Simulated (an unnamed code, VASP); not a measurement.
# TlH2 in VASP and in the unnamed code

File INCAR:

```
SYSTEM = TlH2
ALGO = Normal
EDIFF = 1E-6
ENCUT = 520
GGA = PE
ISIF = 2
ISMEAR = 0
LASPH = .True.
LCHARG = .False.
LREAL = .False.
LWAVE = .False.
NBANDS = 14
NELM = 60
PREC = Accurate
SIGMA = 0.1
```

KPOINTS

```
k-points
0
Gamma
  6 6 6
  0 0 0
```

File POSCAR:

```
TlH2
1.0
   -1.8775428554      1.8775428554      3.0793633464
    1.8775428554     -1.8775428554      3.0793633464
    1.8775428554      1.8775428554     -3.0793633464
Tl H
1 2
Direct
    0.0000000000      0.0000000000      0.0000000000
    0.5930000000      0.5930000000      0.0000000000
    0.4070000000      0.4070000000      0.0000000000
```

Input for the unnamed code:

```yaml
crystal:
  lattice:
    - [-1.8775428554, 1.8775428554, 3.0793633464]
    - [1.8775428554, -1.8775428554, 3.0793633464]
    - [1.8775428554, 1.8775428554, -3.0793633464]
  atoms:
    - { symbol: Tl, position: [0.0, 0.0, 0.0] }
    - { symbol: H, position: [0.593, 0.593, 0.0] }
    - { symbol: H, position: [0.407, 0.407, 0.0] }
basis:
  ecutwfc: 420
kpoints:
  mp_grid: { grid: [6, 6, 6] }
hamiltonian:
  xc: pbe
scf:
  occupations: { method: gaussian, width: 0.1 }
  lower_state_search: "off"
output:
  forces: true
  stress: true
  eigenvalues: true
```

Alike in both runs: task single point; functional PBE; k mesh 6 × 6 × 6; occupations gaussian, width 0.1 eV; no spin polarisation.

|  | VASP | unnamed code |
| --- | --- | --- |
| version | VASP 6.6.1 | unnamed code |
| potentials or method | VASP PAW PBE potentials, release 64 (Tl_d, H) | scalar-relativistic, plane waves, PAW |
| plane-wave cutoff (eV) | 520 | 420 |
| valence electrons in the cell | 15 | 15 |

|  | VASP | unnamed code | unnamed code less VASP |
| --- | --- | --- | --- |
| gap on the k mesh at the Fermi level (eV) | none | none | - |
| pressure (GPa) | -1.5 | -1.4 | +0.10 |
| traceless stress, the component that is largest in VASP (GPa) | -9.43 | -9.42 | +0.010 |
| rms of the force components (eV/Å) | 0.986 | 0.984 | -0.0019 |

Atom by atom the forces differ by 0.002 eV/Å (rms over components). A gap of «none» marks a metal or a gap that the smearing closes.

The k mesh is coarse, so the values compare programs but aren't converged. Neither program's run includes spin-orbit coupling.

Run times:

|  | VASP | unnamed code |
| --- | --- | --- |
| wall time | not given | 1.1 s |
| run on | 1 core | 1 thread |
| processor | virtual AMD Turin | Arm Neoverse V2 |
| launch command | `mpirun -np 1 vasp_std > vasp.out` | `dft run input.yaml --threads 1 --pin off --max-ram 2560MiB --backend cpu --events-out ev --progress --plain --runs-dir out` |

Each run was timed once on a host shared with other jobs, which can slow it. A run may also have computed things that aren't shown. The unnamed code was a development build.
